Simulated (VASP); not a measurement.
A run of VASP 6.6.1 is set up as follows.

INCAR

```
SYSTEM = CaSi2Sb2
PREC     = Accurate       ! precision mode
ENCUT    = 500            ! plane-wave cutoff, eV
EDIFF    = 1E-6           ! SCF threshold, eV
ISMEAR   = -1             ! smearing method
SIGMA    = 0.1            ! smearing width, eV
LREAL    = .FALSE.        ! projectors in reciprocal space
LASPH    = .TRUE.         ! aspherical terms in the spheres
NELM     = 120            ! most SCF steps
ALGO     = Normal         ! electronic algorithm
ISIF     = 2              ! what is computed and relaxed
LWAVE    = .FALSE.        ! write WAVECAR
LCHARG   = .FALSE.        ! write CHGCAR
GGA      = PS             ! functional
NBANDS   = 22             ! bands
GGA_COMPAT= .FALSE.
```

File KPOINTS:

```
regular mesh
0
G
  4 4 4
  0 0 0
```

Contents of POSCAR:

```
CaSi2Sb2
1.0
    0.0000000000      4.6453680000      0.0000000000
    4.6453680000      0.0000000000      0.0000000000
    2.3226840000      2.3226840000     -5.3873370000
Ca Sb Si
1 2 2
Direct
    0.0000000000      0.0000000000      0.0000000000
    0.7500000000      0.2500000000      0.5000000000
    0.2500000000      0.7500000000      0.5000000000
    0.3620000000      0.3620000000      0.2760000000
    0.6380000000      0.6380000000      0.7240000000
```

Potentials or basis: VASP PAW PBE potentials, release 64 (Ca_sv, Sb, Si).

Launch:

```console
$ cat potpaw_PBE.64/Ca_sv/POTCAR potpaw_PBE.64/Sb/POTCAR potpaw_PBE.64/Si/POTCAR > POTCAR
$ mpirun -np 1 vasp_std > vasp.out
```

**Question.** What does it give for the largest force?

**Answer.** 1.038 eV/Å.

**Question.** Estimate the pressure.

**Answer.** 8.9 GPa.

Stress tensor (GPa, compression positive):
```
14.28  0.00  0.00
 0.00 14.28  0.00
 0.00  0.00 -1.88
```

Caveat: the k points lie up to 0.37 Å⁻¹ apart, too coarse for converged energies and pressures of a metal; the PAW data sets were made with another functional, which shifts forces and pressure a little.

Timing: the PBEsol single point behind this (5 atoms in its input) took 68 s on one MPI rank of Intel Xeon (Emerald Rapids). The host was shared, so the time is rough.
